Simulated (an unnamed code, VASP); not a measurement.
**HfS2 in VASP and in the unnamed code**

File POSCAR:

```
HfS2
1.0
    3.6489764716      0.0000000000      0.0000000000
   -1.8244882358      3.1601063222      0.0000000000
    0.0000000000      0.0000000000     30.4302746848
Hf S
1 2
Direct
    0.0000000000      0.0000000000      0.2957580927
    0.3333333333      0.6666666667      0.3428010837
    0.6666666667      0.3333333333      0.2487151017
```

File INCAR.step1:

```
SYSTEM = HfS2
PREC = Accurate ; ENCUT = 440
EDIFF = 1E-5 ; ISMEAR = 0
SIGMA = 0.01 ; LREAL = .FALSE.
LASPH = .TRUE. ; NELM = 120
ALGO = Normal ; ISIF = 2
LWAVE = .TRUE. ; LCHARG = .FALSE.
LDIPOL = .TRUE. ; IDIPOL = 3
DIPOL = 0.5 0.5 0.296 ; GGA = PE
NBANDS = 18 ; GGA_COMPAT = .FALSE.
NELMDL = -8
```

INCAR.step2

```
SYSTEM = HfS2
PREC = Accurate ; ENCUT = 440
EDIFF = 1E-6 ; ISMEAR = 0
SIGMA = 0.01 ; LREAL = .FALSE.
LASPH = .TRUE. ; NELM = 120
ALGO = Normal ; ISIF = 2
LWAVE = .FALSE. ; LCHARG = .FALSE.
LDIPOL = .TRUE. ; IDIPOL = 3
DIPOL = 0.5 0.5 0.296 ; METAGGA = R2SCAN
LHFCALC = .TRUE. ; AEXX = 0.25
LMIXTAU = .TRUE. ; PRECFOCK = Normal
ISTART = 1 ; NBANDS = 18
GGA_COMPAT = .FALSE.
```

Contents of KPOINTS:

```
Automatic mesh
0
G
  6 6 1
  0 0 0
```

Input for the unnamed code:

```yaml
crystal:
  lattice:
    - [3.6489764716, 0.0, 0.0]
    - [-1.8244882358, 3.1601063222, 0.0]
    - [0.0, 0.0, 30.4302746848]
  atoms:
    - { symbol: Hf, position: [0.0, 0.0, 0.2957580927] }
    - { symbol: S, position: [0.3333333333, 0.6666666667, 0.3428010837] }
    - { symbol: S, position: [0.6666666667, 0.3333333333, 0.2487151017] }
  periodic: [true, true, false]
kpoints:
  mp_grid: { grid: [6, 6, 1] }
  band_path:
    path: [[0.0, 0.0, 0.0], [0.5, 0.0, 0.0], [0.3333333333, 0.3333333333, 0.0]]
    npoints: 1
hamiltonian:
  xc: r2scan0
scf:
  occupations: { method: fixed }
  n_extra_bands: 4
output:
  forces: true
  stress: true
  eigenvalues: true
```

Alike in both runs: task single point; functional r2SCAN0; k mesh 6 × 6 × 1; no spin polarisation.

|  | VASP | unnamed code |
| --- | --- | --- |
| version | VASP 6.6.1 | unnamed code |
| potentials or method | VASP PAW PBE potentials, release 64 (Hf_pv, S) | plane waves, PAW |
| plane-wave cutoff (eV) | 440 | 500 |
| occupations | gaussian, width 0.01 eV | fixed |
| valence electrons in the cell | 22 | 38 |

```tsv
	VASP	unnamed code	unnamed code less VASP
gap on the k mesh at the Fermi level (eV)	3.11	3.12	+0.009
rms of the force components (eV/Å)	0.112	0.038	-0.0739
```

VASP's potentials were made for PBE, not for r2SCAN0. Atom by atom the forces differ by 0.074 eV/Å (rms over components). VASP's potentials hold 22 valence electrons a cell and the unnamed code's 38, so a difference there can come from the potentials and not from the codes. The unnamed code's warnings: stress exchange threshold loose, stress scf threshold loose.

Spin-orbit coupling is off throughout.
